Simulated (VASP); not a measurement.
# Fe (P6/mmm) in VASP: single point with PBEsol

Aim: the single point of Fe with PBEsol.

Everything below comes from runs of VASP 6.6.1. Logs are shortened: lines on timing, memory, paths and dates and some standing lists are left out, and cuts for length are marked.

### 1 The cell of the first run

It takes space group P6/mmm (No. 191, hexagonal). The conventional cell has a = 3.705 Å, b = 3.705 Å, c = 2.327 Å, α = 90.00°, β = 90.00°, γ = 120.00°. Within 3.1 Å of Fe (site symmetry 6/mmm) lie 14 Fe at 2.33 to 2.44 Å. Fe (site symmetry -6m2) has 11 Fe at 2.14 to 2.44 Å within 2.8 Å.

This isn't the form of Fe at room conditions, which is bcc.

### 2 Single point, PBEsol (9.22 Å³/atom)

Contents of INCAR:

```
SYSTEM = Fe
PREC = Accurate ; ENCUT = 690
EDIFF = 1E-6 ; ISMEAR = -1
SIGMA = 0.1 ; LREAL = .FALSE.
LASPH = .TRUE. ; NELM = 120
ALGO = Normal ; ISIF = 2
LWAVE = .FALSE. ; LCHARG = .FALSE.
GGA = PS ; NBANDS = 31
GGA_COMPAT = .FALSE.
```

Contents of KPOINTS:

```
Automatic mesh
0
G
  11 11 15
  0 0 0
```

Contents of POSCAR:

```
Fe
1.0
    3.7050726322      0.0000000000      0.0000000000
   -1.8525363161      3.2086870224      0.0000000000
    0.0000000000      0.0000000000      2.3274040008
Fe
3
Direct
    1.0000000000      1.0000000000      0.0000000000
    0.3333333333      0.6666666667      0.5000000000
    0.6666666667      0.3333333333      0.5000000000
```

Potentials or basis: VASP PAW PBE potentials, release 64 (Fe_sv).

Command:

```bash
cat potpaw_PBE.64/Fe_sv/POTCAR > POTCAR
mpirun -np 1 vasp_std > vasp.out
```

OUTCAR:

```text
SYSTEM = Fe
   PREC = Accurate
   ENCUT = 690
   EDIFF = 1E-6
   ISMEAR = -1
   LREAL = .FALSE.
   LASPH = .TRUE.
   NELM = 120
   ISIF = 2
   GGA = PS

 ion  position               nearest neighbor table
   1  0.000  0.000  0.000-   2 2.44   3 2.44   2 2.44   3 2.44   3 2.44   3 2.44   2 2.44   2 2.44
                             3 2.44   3 2.44   2 2.44   2 2.44
   2  0.333  0.667  0.500-   3 2.14   3 2.14   3 2.14   1 2.44   1 2.44   1 2.44   1 2.44   1 2.44
                             1 2.44
   3  0.667  0.333  0.500-   2 2.14   2 2.14   2 2.14   1 2.44   1 2.44   1 2.44   1 2.44   1 2.44
                             1 2.44

  LATTYP: Found a hexagonal cell.
 ALAT       =     3.7050726322
 C/A-ratio  =     0.6281669030

  Lattice vectors:

 A1 = (   3.7050726322,   0.0000000000,   0.0000000000)
 A2 = (  -1.8525363161,   3.2086870224,   0.0000000000)
 A3 = (   0.0000000000,   0.0000000000,   2.3274040008)

Analysis of symmetry for initial positions (statically):
=====================================================================
 Subroutine PRICEL returns:
 Original cell was already a primitive cell.

 Routine SETGRP: Setting up the symmetry group for a
 hexagonal supercell.

 Subroutine GETGRP returns: Found 24 space group operations
 (whereof 24 operations were pure point group operations)
 out of a pool of 24 trial point group operations.

The static configuration has the point symmetry D_6h.

Analysis of symmetry for dynamics (positions and initial velocities):
=====================================================================
 Subroutine PRICEL returns:
 Original cell was already a primitive cell.

 Routine SETGRP: Setting up the symmetry group for a
 hexagonal supercell.

 Subroutine GETGRP returns: Found 24 space group operations
 (whereof 24 operations were pure point group operations)
 out of a pool of 24 trial point group operations.

The dynamic configuration has the point symmetry D_6h.

 Subroutine INISYM returns: Found 24 space group operations
 (whereof 24 operations are pure point group operations),
 and found     1 'primitive' translations

----------------------------------------------------------------------------------------

                                     Primitive cell

  volume of cell :      27.6692

  direct lattice vectors                    reciprocal lattice vectors
     3.705072632  0.000000000  0.000000000     0.269900242  0.155826977  0.000000000
    -1.852536316  3.208687022  0.000000000     0.000000000  0.311653955  0.000000000
     0.000000000  0.000000000  2.327404001     0.000000000  0.000000000  0.429663264

  length of vectors
     3.705072632  3.705072632  2.327404001     0.311653955  0.311653955  0.429663264

  position of ions in fractional coordinates (direct lattice)
     0.000000000  0.000000000  0.000000000
     0.333333333  0.666666667  0.500000000
     0.666666667  0.333333333  0.500000000

  ion indices of the primitive-cell ions
   primitive index   ion index
                 1           1
                 2           2
                 3           3

----------------------------------------------------------------------------------------

 KPOINTS: Automatic mesh

Automatic generation of k-mesh.
 Grid dimensions read from file:
 generate k-points for:   11   11   15

 Generating k-lattice:

  Cartesian coordinates                     Fractional coordinates (reciprocal lattice)
     0.024536386  0.014166089  0.000000000     0.090909091 -0.000000000  0.000000000
     0.000000000  0.028332178  0.000000000     0.000000000  0.090909091  0.000000000
     0.000000000  0.000000000  0.028644218     0.000000000  0.000000000  0.066666667

  Length of vectors
     0.028332178  0.028332178  0.028644218

  Shift w.r.t. Gamma in fractional coordinates (k-lattice)
     0.000000000  0.000000000  0.000000000

 Subroutine IBZKPT returns following result:
 ===========================================

 Found    128 irreducible k-points:

 Following reciprocal coordinates:
            Coordinates               Weight
  0.000000  0.000000  0.000000      1.000000
  0.090909 -0.000000  0.000000      6.000000
  0.181818  0.000000  0.000000      6.000000
  0.272727  0.000000  0.000000      6.000000
  0.363636  0.000000  0.000000      6.000000
  0.454545  0.000000  0.000000      6.000000
[... 16 lines left out ...]
  0.090909  0.090909  0.066667     12.000000
  0.181818  0.090909  0.066667     24.000000
 [... further k-points ...]
   k-points           NKPTS =    128   k-points in BZ     NKDIM =    128   number of bands    NBANDS=     31
   number of dos      NEDOS =    301   number of ions     NIONS =      3
   total plane-waves  NPLWV =  20480
   dimension x,y,z NGX =    32 NGY =   32 NGZ =   20
   dimension x,y,z NGXF=    64 NGYF=   64 NGZF=   40
   ions per type =               3
   NGX,Y,Z   is equivalent  to a cutoff of  14.36, 14.36, 14.29 a.u.
   NGXF,Y,Z  is equivalent  to a cutoff of  28.72, 28.72, 28.57 a.u.
 SYSTEM =  Fe
   PREC   = accura    normal or accurate (medium, high low for compatibility)
   ISTART =      0    job   : 0-new  1-cont  2-samecut
   ICHARG =      2    charge: 1-file 2-atom 10-const
   ISPIN  =      1    spin polarized calculation?
   LNONCOLLINEAR =      F non collinear calculations
   LSORBIT =      F    spin-orbit coupling
   LASPH  =      T    aspherical Exc in radial PAW
   ENCUT  =  690.0 eV  50.71 Ry    7.12 a.u.   7.94  7.94  4.98*2*pi/ulx,y,z
   NELM   =    120;   NELMIN=  2; NELMDL= -5     # of ELM steps
   EDIFF  = 0.1E-05   stopping-criterion for ELM
   LREAL  =      F    real-space projection
   EDIFFG = 0.1E-04   stopping-criterion for IOM
   NSW    =      0    number of steps for IOM
   IBRION =     -1    ionic relax: 0-MD 1-quasi-New 2-CG
   NFREE  =      0    steps in history (QN), initial steepest desc. (CG)
   ISIF   =      2    stress and relaxation
   ISYM   =      2    0-nonsym 1-usesym 2-fastsym
   POTIM  = 0.5000    time-step for ionic-motion
   TEBEG  =    0.0;   TEEND  =   0.0 temperature during run
   PSTRESS=    0.0 pullay stress
   NELECT =      48.0000    total number of electrons
   NUPDOWN=      -1.0000    fix difference up-down
   EMIN   =  10.00;   EMAX   =-10.00  energy-range for DOS
   EFERMI =   0.00;   METHOD = LEGACY
   ISMEAR =    -1;   SIGMA  =   0.10  broadening in eV -4-tet -1-fermi 0-gaus
   EFERMI_NEDOS =   21; number of points for ismear=-14 and -15
   IALGO  =     38    algorithm
   IMIX   =      4    mixing-type and parameters
     AMIX     =   0.40;   BMIX     =  1.00
     AMIX_MAG =   1.60;   BMIX_MAG =  1.00
  volume/ion in A,a.u.               =       9.22        62.24
  Fermi-wavevector in a.u.,A,eV,Ry     =   1.967086  3.717253 52.646741  3.869426
  Thomas-Fermi vector in A             =   2.990650
   LORBIT       =      0    0 simple, 1 ext, 2 COOP (PROOUT), +10 PAW based schemes
   GGA     = PS    functional components
   LHFCALC =     F    Hartree Fock is set to
   AEXX    =    0.0000 exact exchange contribution
   IVDW    =     0    specifies the selected vdW correction
   LEPSILON=     F    determine dielectric tensor
   LRPA    =     F    only Hartree local field effects (RPA)
 non-spin polarized calculation
  energy-cutoff  :      690.00
  volume of cell :       27.67
 maximum number of plane-waves:      1153
 NGX is ok and might be reduce to    32
   NGX = 15   NGY = 15   NGZ =  9

 number of electron      48.0000014 magnetization

 Free energy of the ion-electron system (eV)
  ---------------------------------------------------
  ext. energy  EPLUGINS =         0.00000000
  ---------------------------------------------------
  free energy    TOTEN  =       -26.51190561 eV

  energy without entropy =      -26.36188548  energy(sigma->0) =      -26.43689555

 E-fermi :  15.8040     XC(G=0): -15.2786

 val. band max:       15.8003351972   @ k =   0.1818   0.1818   0.3333
 cond. band min:      15.8053296288   @ k =   0.2727   0.0909   0.0000
 fundamental gap:      0.0049944316
 Fermi energy:        15.8040210897

 k-point     1 :       0.0000    0.0000    0.0000
  band No.  band energies     occupation
      1     -71.4953      2.00000
      2     -71.2176      2.00000
      3     -71.1996      2.00000
      4     -37.9570      2.00000
      5     -37.9570      2.00000
      6     -37.5986      2.00000
[... 23 lines left out ...]
     30      24.5284      0.00000
     31      24.5534      0.00000

 k-point     2 :       0.0909   -0.0000    0.0000
  band No.  band energies     occupation
      1     -71.4892      2.00000
      2     -71.2190      2.00000
      3     -71.2045      2.00000
      4     -37.9764      2.00000
      5     -37.9606      2.00000
      6     -37.5748      2.00000
[... 23 lines left out ...]
     30      22.9356      0.00000
     31      25.6594      0.00000

 k-point     3 :       0.1818    0.0000    0.0000
  band No.  band energies     occupation
      1     -71.4717      2.00000
      2     -71.2239      2.00000
      3     -71.2176      2.00000
      4     -38.0204      2.00000
      5     -37.9582      2.00000
      6     -37.5183      2.00000
[... 23 lines left out ...]
     30      21.4072      0.00000
     31      25.8802      0.00000

 k-point     4 :       0.2727    0.0000    0.0000
  band No.  band energies     occupation
      1     -71.4447      2.00000
      2     -71.2434      2.00000
      3     -71.2256      2.00000
      4     -38.0671      2.00000
      5     -37.9305      2.00000
      6     -37.4514      2.00000
[... 23 lines left out ...]
     30      19.9640      0.00000
     31      25.8888      0.00000

 k-point     5 :       0.3636    0.0000    0.0000
  band No.  band energies     occupation
      1     -71.4123      2.00000
      2     -71.2721      2.00000
      3     -71.2299      2.00000
      4     -38.1036      2.00000
      5     -37.8726      2.00000
      6     -37.4397      2.00000
[... 23 lines left out ...]
     30      18.6188      0.00000
     31      25.8847      0.00000
[... 542 lines left out ...]
     30      18.9177      0.00000
     31      25.8841      0.00000

 k-point    22 :       0.4545    0.0000    0.0667
  band No.  band energies     occupation
      1     -71.3803      2.00000
      2     -71.2956      2.00000
      3     -71.2299      2.00000
      4     -38.1164      2.00000
      5     -37.8032      2.00000
      6     -37.5451      2.00000
[... 23 lines left out ...]
     30      17.8675      0.00000
     31      25.8810      0.00000

 k-point    23 :       0.0909    0.0909    0.0667
  band No.  band energies     occupation
      1     -71.4734      2.00000
      2     -71.2197      2.00000
      3     -71.2111      2.00000
      4     -38.0001      2.00000
      5     -37.9602      2.00000
      6     -37.5274      2.00000
[... 23 lines left out ...]
     30      21.7098      0.00000
     31      26.6257      0.00000

 k-point    24 :       0.1818    0.0909    0.0667
  band No.  band energies     occupation
      1     -71.4513      2.00000
      2     -71.2301      2.00000
      3     -71.2233      2.00000
      4     -38.0377      2.00000
      5     -37.9490      2.00000
      6     -37.4669      2.00000
[... 23 lines left out ...]
     30      20.4352      0.00000
     31      26.5353      0.00000

 [... further k-points ...]
[... 5 lines left out ...]
  --------------------------------------------------------------------------------------
  -------------------------------------------------------------------------------------
  Total        5.1791231      5.1791231      4.5989475      0.0000000     -0.0000000      0.0000000
  in kB      299.8961938    299.8961938    266.3012319      0.0000000     -0.0000000      0.0000000
  external PRESSURE =     288.6978732 kB  Pullay stress =       0.0000000 kB

 VOLUME and BASIS-vectors are now :
 -----------------------------------------------------------------------------
  energy-cutoff  :      690.00
  volume of cell :       27.67
      direct lattice vectors                 reciprocal lattice vectors
     3.705072632  0.000000000  0.000000000     0.269900242  0.155826977  0.000000000
    -1.852536316  3.208687022  0.000000000     0.000000000  0.311653955  0.000000000
     0.000000000  0.000000000  2.327404001     0.000000000  0.000000000  0.429663264

 POSITION                                       TOTAL-FORCE (eV/Angst)
 -----------------------------------------------------------------------------------
      0.00000      0.00000      0.00000         0.000000      0.000000      0.000000
     -0.00000      2.13912      1.16370        -0.000000      0.000000      0.000000
      1.85254      1.06956      1.16370        -0.000000      0.000000      0.000000
 -----------------------------------------------------------------------------------
    total drift:                               -0.000000      0.000000      0.000000

  FREE ENERGIE OF THE ION-ELECTRON SYSTEM (eV)
  ---------------------------------------------------
  free  energy   TOTEN  =       -26.5119056108 eV

  energy  without entropy=      -26.3618854840  energy(sigma->0) =      -26.43689555
```

It took 1.9 min on 1 thread of Intel Xeon Platinum 8259CL at 2.50GHz (Skylake/Cascade Lake), shared host; peak memory 0.24 GiB.

What came out:

```
Free energy            : -26.5119 eV
Pressure               : 28.9 GPa
Band gap on the k mesh : zero (bands 24 and 25 overlap by 1.71 eV)
```

Stress tensor (GPa, compression positive):
```
29.99  0.00  0.00
 0.00 29.99  0.00
 0.00  0.00 26.63
```

Caveat: the cell stands under pressure; the PAW data sets were made with another functional, which shifts forces and pressure a little; the run has no spin polarisation. Spin polarisation is off, so any magnetic state and its effect on volume and gap are missing.
